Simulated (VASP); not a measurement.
A run of VASP 6.6.1 is set up as follows.

INCAR

```
SYSTEM = Sb
PREC     = Accurate       ! precision mode
ENCUT    = 500            ! plane-wave cutoff, eV
EDIFF    = 1E-6           ! SCF threshold, eV
ISMEAR   = -1             ! smearing method
SIGMA    = 0.1            ! smearing width, eV
LREAL    = .False.        ! projectors in reciprocal space
LASPH    = .True.         ! aspherical terms in the spheres
NELM     = 120            ! most SCF steps
ALGO     = Normal         ! electronic algorithm
ISIF     = 2              ! what is computed and relaxed
LWAVE    = .False.        ! write WAVECAR
LCHARG   = .False.        ! write CHGCAR
GGA      = PS             ! functional
NBANDS   = 12             ! bands
GGA_COMPAT= .False.
```

The input KPOINTS:

```
Automatic mesh
0
Gamma
  7 5 5
  0 0 0
```

The input POSCAR:

```
Sb
1.0
    3.1430807616      0.0000000000      0.0000000000
    0.0000000000      4.3763103490      0.0000000000
   -0.0391727227      0.0000000000      4.4350306782
Sb
2
Direct
    0.9886110000      0.7500000000      0.7588340000
    0.0113890000      0.2500000000      0.2411660000
```

Potentials or basis: VASP PAW PBE potentials, release 64 (Sb).

Run with:

```bash
$ cat potpaw_PBE.64/Sb/POTCAR > POTCAR
$ mpirun -np 1 vasp_std > vasp.out
```

(1) What does it give for the band gap on the k mesh?

(2) What does it give for the largest force?

(3) What does it give for the pressure?

Answers

(1) zero (bands 5 and 6 overlap by 6.63 eV).

(2) 0.073 eV/Å.

(3) -3.2 GPa.

Caveat: the cell stands under tension; the PAW data sets were made with another functional, which shifts forces and pressure a little; spin-orbit coupling is left out, which moves the levels of the heavy elements.

Time and hardware: the PBEsol single point behind this (2 atoms in its input) needed 14 s of wall time on one MPI rank of Intel Xeon 8481C. The host was shared, so the time is rough.
